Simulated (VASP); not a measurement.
# TePb (Pm-3m) in VASP: a series of runs

The runs below take TePb through electric field gradients, elastic constants, with PBE-based screened hybrid with 25 % exact exchange, LDA.

Everything below comes from runs of VASP 6.6.1. Logs are shortened: lines on timing, memory, paths and dates and some standing lists are left out, and cuts for length are marked.

### 1 The cell of the first run

The structure is cubic, space group Pm-3m (No. 221). The conventional cell has a = 4.002 Å, b = 4.002 Å, c = 4.002 Å, α = 90.00°, β = 90.00°, γ = 90.00°. Within 4.6 Å of Pb (site symmetry m-3m) lie 8 Te at 3.47 Å and 6 Pb at 4.00 Å. Te (site symmetry m-3m) has 8 Pb at 3.47 Å and 6 Te at 4.00 Å within 4.6 Å.

### 2 Electric field gradients, PBE-based screened hybrid with 25 % exact exchange, non-collinear spin, zero start, spin-orbit coupling

Input file POSCAR:

```
TePb
1.0
    4.0022870000      0.0000000000      0.0000000000
    0.0000000000      4.0022870000      0.0000000000
    0.0000000000      0.0000000000      4.0022870000
Pb Te
1 1
Direct
    0.0000000000      0.0000000000      0.0000000000
    0.5000000000      0.5000000000      0.5000000000
```

Input file INCAR.step1:

```
SYSTEM = TePb
PREC = Accurate
ENCUT = 520
ISMEAR = 1
SIGMA = 0.1
LREAL = .FALSE.
LASPH = .TRUE.
NELM = 150
ALGO = Normal
ISIF = 2
LWAVE = .TRUE.
LCHARG = .FALSE.
LNONCOLLINEAR = .TRUE.
MAGMOM = 0 0 0 0 0 0
LORBIT = 11
LSORBIT = .TRUE.
GGA_COMPAT = .FALSE.
LORBMOM = .TRUE.
GGA = PE
EDIFF = 1E-5
NBANDS = 32
```

Input file INCAR.step2:

```
SYSTEM = TePb
PREC = Accurate
ENCUT = 520
EDIFF = 1E-8
ISMEAR = 1
SIGMA = 0.1
LREAL = .FALSE.
LASPH = .TRUE.
NELM = 150
ALGO = Normal
ISIF = 2
LWAVE = .FALSE.
LCHARG = .FALSE.
LNONCOLLINEAR = .TRUE.
MAGMOM = 0 0 0 0 0 0
LORBIT = 11
LSORBIT = .TRUE.
GGA_COMPAT = .FALSE.
LORBMOM = .TRUE.
GGA = PE
LHFCALC = .TRUE.
AEXX = 0.25
HFSCREEN = 0.3
PRECFOCK = Normal
LEFG = .TRUE.
ISTART = 1
NBANDS = 32
```

Input file KPOINTS:

```
Automatic mesh
0
G
  4 4 4
  0 0 0
```

Potentials or basis: VASP PAW PBE potentials, release 64 (Pb_d, Te).

Run with:

```bash
> cat potpaw_PBE.64/Pb_d/POTCAR potpaw_PBE.64/Te/POTCAR > POTCAR
> cp INCAR.step1 INCAR
> mpirun -np 1 vasp_ncl > vasp.out
> cp INCAR.step2 INCAR
> mpirun -np 1 vasp_ncl > vasp.out
```

OUTCAR:

```text
SYSTEM = TePb
   PREC = Accurate
   ENCUT = 520
   EDIFF = 1E-8
   ISMEAR = 1
   LREAL = .FALSE.
   LASPH = .TRUE.
   NELM = 150
   ISIF = 2
   LNONCOLLINEAR = .TRUE.
   LORBIT = 11
   LSORBIT = .TRUE.
   GGA = PE
   LHFCALC = .TRUE.
   AEXX = 0.25
   HFSCREEN = 0.3
   PRECFOCK = Normal
   ISTART = 1

 ion  position               nearest neighbor table
   1  0.000  0.000  0.000-   2 3.47   2 3.47   2 3.47   2 3.47   2 3.47   2 3.47   2 3.47   2 3.47

   2  0.500  0.500  0.500-   1 3.47   1 3.47   1 3.47   1 3.47   1 3.47   1 3.47   1 3.47   1 3.47

  LATTYP: Found a simple cubic cell.
 ALAT       =     4.0022870000

  Lattice vectors:

 A1 = (   4.0022870000,   0.0000000000,   0.0000000000)
 A2 = (   0.0000000000,   4.0022870000,   0.0000000000)
 A3 = (   0.0000000000,   0.0000000000,   4.0022870000)

Analysis of symmetry for initial positions (statically):
=====================================================================
 Subroutine PRICEL returns:
 Original cell was already a primitive cell.

 Routine SETGRP: Setting up the symmetry group for a
 simple cubic supercell.

 Subroutine GETGRP returns: Found 48 space group operations
 (whereof 48 operations were pure point group operations)
 out of a pool of 48 trial point group operations.

The static configuration has the point symmetry O_h .

Analysis of symmetry for dynamics (positions and initial velocities):
=====================================================================
 Subroutine PRICEL returns:
 Original cell was already a primitive cell.

 Routine SETGRP: Setting up the symmetry group for a
 simple cubic supercell.

 Subroutine GETGRP returns: Found 48 space group operations
 (whereof 48 operations were pure point group operations)
 out of a pool of 48 trial point group operations.

The dynamic configuration has the point symmetry O_h .

Analysis of structural, dynamic, and magnetic symmetry:
=====================================================================
 Subroutine PRICEL returns:
 Original cell was already a primitive cell.

 Routine SETGRP: Setting up the symmetry group for a
 simple cubic supercell.

 Subroutine GETGRP returns: Found 48 space group operations
 (whereof 48 operations were pure point group operations)
 out of a pool of 48 trial point group operations.

The overall configuration has the point symmetry O_h .

 Subroutine INISYM returns: Found 48 space group operations
 (whereof 48 operations are pure point group operations),
 and found     1 'primitive' translations

----------------------------------------------------------------------------------------

[... 552 lines left out ...]
----------------------------------------------------------------------
   1       0.000       0.460       1.000
   2      -0.000       0.452       1.000
----------------------------------------------------------------------

 orbital moment (x)

 # of ion     p       d       tot
 ----------------------------------------
  1        -0.000  -0.000  -0.000
  2         0.000   0.000   0.000
 ----------------------------------------
            0.000   0.000   0.000

 orbital moment (y)

 # of ion     p       d       tot
 ----------------------------------------
  1         0.000  -0.000   0.000
  2        -0.000   0.000  -0.000
 ----------------------------------------
           -0.000  -0.000  -0.000

 orbital moment (z)

 # of ion     p       d       tot
 ----------------------------------------
  1        -0.000  -0.000  -0.000
  2        -0.000   0.000  -0.000
 ----------------------------------------
           -0.000  -0.000  -0.000

 Spin-Orbit-Coupling matrix elements

 Ion:    1  E_soc:     -0.8254985
 l=   1
     0.0000000    -0.0727208    -0.0727208
    -0.0727208     0.0000000    -0.0727208
    -0.0727208    -0.0727208     0.0000000
 l=   2
     0.0000000    -0.0129852     0.0000000    -0.0129852    -0.0518771
    -0.0129852     0.0000000    -0.0389078    -0.0129852    -0.0129693
     0.0000000    -0.0389078     0.0000000    -0.0389078     0.0000000
    -0.0129852    -0.0129852    -0.0389078     0.0000000    -0.0129693
    -0.0518771    -0.0129693     0.0000000    -0.0129693     0.0000000
 l=   3
     0.0000000     0.0000000     0.0000000     0.0000000     0.0000000     0.0000000     0.0000000
     0.0000000     0.0000000     0.0000000     0.0000000     0.0000000     0.0000000     0.0000000
     0.0000000     0.0000000     0.0000000     0.0000000     0.0000000     0.0000000     0.0000000
     0.0000000     0.0000000     0.0000000     0.0000000     0.0000000     0.0000000     0.0000000
     0.0000000     0.0000000     0.0000000     0.0000000     0.0000000     0.0000000     0.0000000
     0.0000000     0.0000000     0.0000000     0.0000000     0.0000000     0.0000000     0.0000000
     0.0000000     0.0000000     0.0000000     0.0000000     0.0000000     0.0000000     0.0000000

 Ion:    2  E_soc:     -0.2350954
 l=   1
     0.0000000    -0.0391393    -0.0391393
    -0.0391393     0.0000000    -0.0391393
    -0.0391393    -0.0391393     0.0000000
 l=   2
     0.0000000    -0.0000244     0.0000000    -0.0000244    -0.0000189
    -0.0000244     0.0000000    -0.0000142    -0.0000244    -0.0000047
     0.0000000    -0.0000142     0.0000000    -0.0000142     0.0000000
    -0.0000244    -0.0000244    -0.0000142     0.0000000    -0.0000047
    -0.0000189    -0.0000047     0.0000000    -0.0000047     0.0000000
 l=   3
     0.0000000     0.0000000     0.0000000     0.0000000     0.0000000     0.0000000     0.0000000
     0.0000000     0.0000000     0.0000000     0.0000000     0.0000000     0.0000000     0.0000000
     0.0000000     0.0000000     0.0000000     0.0000000     0.0000000     0.0000000     0.0000000
     0.0000000     0.0000000     0.0000000     0.0000000     0.0000000     0.0000000     0.0000000
     0.0000000     0.0000000     0.0000000     0.0000000     0.0000000     0.0000000     0.0000000
     0.0000000     0.0000000     0.0000000     0.0000000     0.0000000     0.0000000     0.0000000
     0.0000000     0.0000000     0.0000000     0.0000000     0.0000000     0.0000000     0.0000000

 total charge

# of ion       s       p       d       tot
------------------------------------------
    1        1.488   0.514   9.832  11.834
    2        1.358   2.083   0.015   3.456
--------------------------------------------------
tot          2.846   2.597   9.848  15.290

 magnetization (x)

# of ion       s       p       d       tot
------------------------------------------
    1        0.000   0.000  -0.000   0.000
    2        0.000   0.000  -0.000   0.000
--------------------------------------------------
tot          0.000   0.000  -0.000   0.000

 magnetization (y)

# of ion       s       p       d       tot
------------------------------------------
    1       -0.000   0.000  -0.000   0.000
    2        0.000  -0.000  -0.000  -0.000
--------------------------------------------------
tot         -0.000   0.000  -0.000   0.000

 magnetization (z)

# of ion       s       p       d       tot
------------------------------------------
    1        0.000   0.000   0.000   0.000
    2        0.000   0.000  -0.000   0.000
--------------------------------------------------
tot          0.000   0.000   0.000   0.000
```

OSZICAR.step1:

```text
N       E                     dE             d eps       ncg     rms          rms(c)
DAV:   1     0.195535275039E+03    0.19554E+03   -0.87496E+03   640   0.124E+03
DAV:   2     0.101090756376E+02   -0.18543E+03   -0.17724E+03   688   0.353E+02
DAV:   3    -0.691355286210E+01   -0.17023E+02   -0.16614E+02   784   0.124E+02
DAV:   4    -0.763649555761E+01   -0.72294E+00   -0.72188E+00   824   0.270E+01
DAV:   5    -0.766990124924E+01   -0.33406E-01   -0.33403E-01   952   0.567E+00    0.388E+00
DAV:   6    -0.748675101239E+01    0.18315E+00   -0.41666E-01   864   0.455E+00    0.317E+00
DAV:   7    -0.749104792640E+01   -0.42969E-02   -0.46096E-02   752   0.117E+00    0.173E+00
DAV:   8    -0.749158841070E+01   -0.54048E-03   -0.38573E-03   832   0.711E-01    0.100E+00
DAV:   9    -0.749136497013E+01    0.22344E-03   -0.12448E-03   784   0.303E-01    0.100E-01
DAV:  10    -0.749140559416E+01   -0.40624E-04   -0.24723E-04   808   0.105E-01    0.472E-02
DAV:  11    -0.749144318410E+01   -0.37590E-04   -0.69670E-05   728   0.488E-02    0.397E-02
DAV:  12    -0.749141892104E+01    0.24263E-04   -0.61131E-05   712   0.535E-02    0.125E-02
DAV:  13    -0.749141557751E+01    0.33435E-05   -0.73501E-06   496   0.303E-02
   1 F= -.74914156E+01 E0= -.74904875E+01  d E =-.278413E-02  mag=    -0.0000    -0.0000    -0.0000
```

Run time: 85 min. Hardware: 1 thread of AMD EPYC 7R13 (Zen 3), shared host; peak memory 0.39 GiB.

Results:

```yaml
Free_energy: -8.5163 eV
Pressure: -0.1 GPa
Net_moment: 0.00 μB per cell
Largest_electric_field_gradient_by_atom: zero within the noise of the run
Valence_electrons_inside_the_program's_atomic_spheres: Pb 11.83; Te 3.46
```

Moments on the atoms (μB; x, y, z):
```
Pb  0.00 0.00 0.00
Te  0.00 0.00 0.00
```

Caveat: the k points lie up to 0.39 Å⁻¹ apart; the PAW data sets were made with another functional, which shifts forces and pressure a little.

### 3 Elastic constants, LDA

Input file INCAR:

```
SYSTEM = TePb
PREC = Accurate ; ENCUT = 600
EDIFF = 1E-8 ; ISMEAR = -1
SIGMA = 0.05 ; LREAL = .FALSE.
LASPH = .TRUE. ; NELM = 60
ALGO = Normal ; ISIF = 3
LWAVE = .FALSE. ; LCHARG = .FALSE.
NBANDS = 17 ; IBRION = 6
NFREE = 2 ; POTIM = 0.015
NSW = 1
```

Input file KPOINTS:

```
Automatic mesh
0
G
  5 5 5
  0 0 0
```

POSCAR is that of step 2.

Potentials or basis: VASP PAW LDA potentials, release 64 (Pb_d, Te).

Run with:

```bash
> cat potpaw_LDA.64/Pb_d/POTCAR potpaw_LDA.64/Te/POTCAR > POTCAR
> mpirun -np 1 vasp_std > vasp.out
```

OUTCAR:

```text
SYSTEM = TePb
   PREC = Accurate
   ENCUT = 600
   EDIFF = 1E-8
   ISMEAR = -1
   LREAL = .FALSE.
   LASPH = .TRUE.
   NELM = 60
   ISIF = 3
   IBRION = 6
   NFREE = 2
   POTIM = 0.015
   NSW = 1

 ion  position               nearest neighbor table
   1  0.000  0.000  0.000-   2 3.47   2 3.47   2 3.47   2 3.47   2 3.47   2 3.47   2 3.47   2 3.47

   2  0.500  0.500  0.500-   1 3.47   1 3.47   1 3.47   1 3.47   1 3.47   1 3.47   1 3.47   1 3.47

  LATTYP: Found a simple cubic cell.
 ALAT       =     4.0022870000

  Lattice vectors:

 A1 = (   4.0022870000,   0.0000000000,   0.0000000000)
 A2 = (   0.0000000000,   4.0022870000,   0.0000000000)
 A3 = (   0.0000000000,   0.0000000000,   4.0022870000)

Analysis of symmetry for initial positions (statically):
=====================================================================
 Subroutine PRICEL returns:
 Original cell was already a primitive cell.

 Routine SETGRP: Setting up the symmetry group for a
 simple cubic supercell.

 Subroutine GETGRP returns: Found 48 space group operations
 (whereof 48 operations were pure point group operations)
 out of a pool of 48 trial point group operations.

The static configuration has the point symmetry O_h .

Analysis of symmetry for dynamics (positions and initial velocities):
=====================================================================
 Subroutine PRICEL returns:
 Original cell was already a primitive cell.

 Routine SETGRP: Setting up the symmetry group for a
 simple cubic supercell.

 Subroutine GETGRP returns: Found 48 space group operations
[... 342 lines left out ...]
      5     -10.7781      2.00000
      6      -6.0403      2.00000
[... 378 lines left out ...]
  FREE ENERGIE OF THE ION-ELECTRON SYSTEM (eV)
  ---------------------------------------------------
  free  energy   TOTEN  =        -8.2978114387 eV

  energy  without entropy=       -8.2862742820  energy(sigma->0) =       -8.29204286

 INTERNAL STRAIN TENSORS FROM STRAINED CELLS
 ============================================

 INTERNAL STRAIN TENSOR FOR ION    1 for displacements in x,y,z  (eV/Angst):
          X           Y           Z          XY          YZ          ZX
  --------------------------------------------------------------------------------
  x     0.00000     0.00000     0.00000     0.00000     0.00000    -0.00000
  y     0.00000     0.00000     0.00000     0.00000     0.00000     0.00000
  z     0.00000     0.00000     0.00000     0.00000     0.00000     0.00000

 INTERNAL STRAIN TENSORS FROM DISPLACED ATOMS
 ============================================

 INTERNAL STRAIN TENSOR FOR ION    1 for displacements in x,y,z  (eV/Angst):
          X           Y           Z          XY          YZ          ZX
  --------------------------------------------------------------------------------
  x     0.00000     0.00000     0.00000     0.00000     0.00000     0.00000
  y     0.00000     0.00000     0.00000     0.00000     0.00000     0.00000
  z     0.00000     0.00000     0.00000     0.00000     0.00000     0.00000

 INTERNAL STRAIN TENSOR FOR ION    2 for displacements in x,y,z  (eV/Angst):
          X           Y           Z          XY          YZ          ZX
  --------------------------------------------------------------------------------
  x     0.00000     0.00000     0.00000     0.00000     0.00000     0.00000
  y     0.00000     0.00000     0.00000     0.00000     0.00000     0.00000
  z     0.00000     0.00000     0.00000     0.00000     0.00000     0.00000

 Eigenvectors and eigenvalues of the dynamical matrix
 ----------------------------------------------------

   1 f  =    0.005423 THz     0.034071 2PiTHz    0.180880 cm-1     0.022426 meV
             X         Y         Z           dx          dy          dz
      0.000000  0.000000  0.000000    -0.000000   -0.098436   -0.783066
      2.001143  2.001143  2.001143     0.000000   -0.076593   -0.609304
[... 21 lines left out ...]
   6 f/i=    1.313621 THz     8.253725 2PiTHz   43.817687 cm-1     5.432698 meV
             X         Y         Z           dx          dy          dz
      0.000000  0.000000  0.000000     0.000000   -0.025421    0.613573
      2.001143  2.001143  2.001143    -0.000000    0.032671   -0.788553

--------------------------------------------------------------------------------------------------------

 ELASTIC MODULI CONTR FROM IONIC RELAXATION (kBar)
 Direction    XX          YY          ZZ          XY          YZ          ZX
 --------------------------------------------------------------------------------
 XX           0.0000      0.0000      0.0000      0.0000      0.0000      0.0000
 YY           0.0000      0.0000      0.0000      0.0000      0.0000      0.0000
 ZZ           0.0000      0.0000      0.0000      0.0000      0.0000      0.0000
 XY           0.0000      0.0000      0.0000      0.0000      0.0000      0.0000
 YZ           0.0000      0.0000      0.0000      0.0000      0.0000      0.0000
 ZX           0.0000      0.0000      0.0000      0.0000      0.0000      0.0000
 --------------------------------------------------------------------------------

 TOTAL ELASTIC MODULI (kBar)
 Direction    XX          YY          ZZ          XY          YZ          ZX
 --------------------------------------------------------------------------------
 XX         350.7066    393.7027    393.7027     -0.0000     -0.0000     -0.0000
 YY         393.7027    350.7066    393.7027      0.0000     -0.0000      0.0000
 ZZ         393.7027    393.7027    350.7066     -0.0000      0.0000     -0.0000
 XY          -0.0000      0.0000     -0.0000    157.3120      0.0000      0.0000
 YZ          -0.0000     -0.0000      0.0000      0.0000    157.3120      0.0000
 ZX          -0.0000      0.0000     -0.0000      0.0000      0.0000    157.3120
 --------------------------------------------------------------------------------
```

OSZICAR:

```text
N       E                     dE             d eps       ncg     rms          rms(c)
DAV:   1     0.159831366771E+03    0.15983E+03   -0.10153E+04   340   0.130E+03
DAV:   2     0.252638306998E+01   -0.15730E+03   -0.15263E+03   341   0.318E+02
DAV:   3    -0.818274007883E+01   -0.10709E+02   -0.10594E+02   473   0.863E+01
[... 191 lines left out ...]
DAV:   2    -0.829781289000E+01   -0.88815E-03   -0.97591E-03   699   0.511E-01    0.261E-02
DAV:   3    -0.829781315061E+01   -0.26061E-06   -0.21659E-04   802   0.846E-02    0.279E-02
DAV:   4    -0.829781137202E+01    0.17786E-05   -0.16140E-05   786   0.203E-02    0.162E-02
DAV:   5    -0.829781144140E+01   -0.69381E-07   -0.11433E-06   733   0.625E-03    0.851E-03
DAV:   6    -0.829781143874E+01    0.26591E-08   -0.81634E-08   785   0.161E-03
  17 F= -.82978114E+01 E0= -.82920429E+01  d E =-.115372E-01
```

stdout:

```text
POSCAR found type information on POSCAR PbTe
 POSCAR found :  2 types and       2 ions
 scaLAPACK will be used
 LDA part: xc-table for (Slater(with rela. corr.)+CA(PZ))
 , standard interpolation
 POSCAR, INCAR and KPOINTS ok, starting setup
 FFT: planning ... GRIDC
 FFT: planning ... GRID_SOFT
 FFT: planning ... GRID
 WAVECAR not read
 entering main loop
 Found     2 degrees of freedom:
 Adding 6 more for cell shape distortion
 Finite differences POTIM= 0.01500 DOF=   8
 bond charge predicted
 Finite differences progress:
 bond charge predicted
 Finite differences progress:
 bond charge predicted
 Finite differences progress:
 bond charge predicted
 Finite differences progress:
 bond charge predicted
 Finite differences progress:
 bond charge predicted
 Finite differences progress:
 bond charge predicted
 Finite differences progress:
 bond charge predicted
 Finite differences progress:
 bond charge predicted
 Finite differences progress:
 bond charge predicted
 Finite differences progress:
 bond charge predicted
 Finite differences progress:
 bond charge predicted
 Finite differences progress:
 bond charge predicted
 Finite differences progress:
 bond charge predicted
 Finite differences progress:
 bond charge predicted
 Finite differences progress:
 bond charge predicted
 Finite differences progress:
```

Run time: 4.7 min. Hardware: 1 thread of Intel Xeon 8259CL, shared host; peak memory 0.24 GiB.

Results:

```yaml
Elastic_constants_C11_C12_C44: 31, 35, 16 GPa
Voigt_bulk_modulus: 34 GPa
Highest_phonon_frequency_at_Γ_LO-TO_splitting_left_out: 0 cm⁻¹
Most_unstable_mode: 44i cm⁻¹
```

Phonon frequencies in cm⁻¹ (negative: imaginary):
| q point | frequencies |
| --- | --- |
| (0.000, 0.000, 0.000) | -44 -44 -44 0 0 0 |

Elastic tensor in Voigt notation (GPa, in the Cartesian axes of the cell as first typed):
```
31 35 35  0  0  0
35 31 35  0  0  0
35 35 31  0  0  0
 0  0  0 16  0  0
 0  0  0  0 16  0
 0  0  0  0  0 16
```

Clamped-ion elastic tensor (GPa):
```
31 35 35  0  0  0
35 31 35  0  0  0
35 35 31  0  0  0
 0  0  0 16  0  0
 0  0  0  0 16  0
 0  0  0  0  0 16
```

On the elastic constants: the cell is under a tension of 4.3 GPa (a pressure of −4.3 GPa), the mean of the first three numbers on the first "in kB" line of OUTCAR. VASP's IBRION = 6 tables leave the pressure out of the nine constants of the upper-left block (C11, C12, …, C33). This is a convention, and it matters only for a stressed cell: the moduli and the test of stability need the slopes of stress against strain, which include it. So 4.3 GPa was taken from those nine, and the others, such as C44, are unchanged. That makes C11 31 GPa in place of 35, and the Voigt bulk modulus 34 GPa in place of 38. The table in the OUTCAR excerpt is as VASP printed it.

Caveat: the cell is under stress, which shifts elastic constants; some modes are imaginary; the elastic tensor has a negative eigenvalue, so either the cell is unstable as it stands or the mesh is too thin; spin-orbit coupling is left out, which moves the levels of the heavy elements.
